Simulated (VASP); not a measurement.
Here is a VASP 6.6.1 calculation.

File INCAR:

```
PREC     = Accurate       # precision mode
ENCUT    = 520            # plane-wave cutoff, eV
EDIFF    = 1E-6           # SCF threshold, eV
ISMEAR   = -1             # smearing method
SIGMA    = 0.1            # smearing width, eV
LREAL    = False          # projectors in reciprocal space
LASPH    = True           # aspherical terms in the spheres
NELM     = 100            # most SCF steps
ALGO     = Normal         # electronic algorithm
ISIF     = 2              # what is computed and relaxed
LWAVE    = False          # write WAVECAR
LCHARG   = False          # write CHGCAR
LDIPOL   = True         
IDIPOL   = 3            
DIPOL    = 0.5 0.5 0.500
GGA      = PS             # functional
NBANDS   = 36             # bands
```

The input KPOINTS:

```
Automatic mesh
0
Gamma
  14 14 1
```

The input POSCAR:

```
Au
1.0
    2.8875034118      0.0000000000      0.0000000000
   -1.4437517059      2.5006513081      0.0000000000
    0.0000000000      0.0000000000     25.4305000000
Au
5
Direct
    0.8333333330      0.1666666670      0.3145819657
    0.1666666670      0.8333333330      0.4072909826
    0.5000000000      0.5000000000      0.5000000000
    0.8333333330      0.1666666670      0.5927090174
    0.1666666670      0.8333333330      0.6854180343
```

Potentials or basis: VASP PAW PBE potentials, release 64 (Au).

The run is started by

```bash
$ cat potpaw_PBE.64/Au/POTCAR > POTCAR
$ mpirun -np 1 vasp_std > vasp.out
```

Task: What does it give for the largest force?

Result: 0.126 eV/Å.

Task: What does it give for the band gap on the k mesh?

Result: Zero (an odd number of electrons rules out a gap without spin polarisation).

Forces in eV/Å, atoms in the order of the input:
```
Au   0.000  0.000 -0.037
Au   0.000  0.000  0.126
Au   0.000  0.000  0.000
Au   0.000  0.000 -0.126
Au   0.000  0.000  0.037
```

Caveat: the PAW data sets were made with another functional, which shifts forces and pressure a little; spin-orbit coupling is left out, which moves the levels of the heavy elements.

Timing: the PBEsol single point behind this (5 atoms in its input) took 3 min of wall time on one MPI rank of Intel Xeon Platinum 8259CL (Skylake/Cascade Lake). The host was shared with other jobs, which can slow a run.
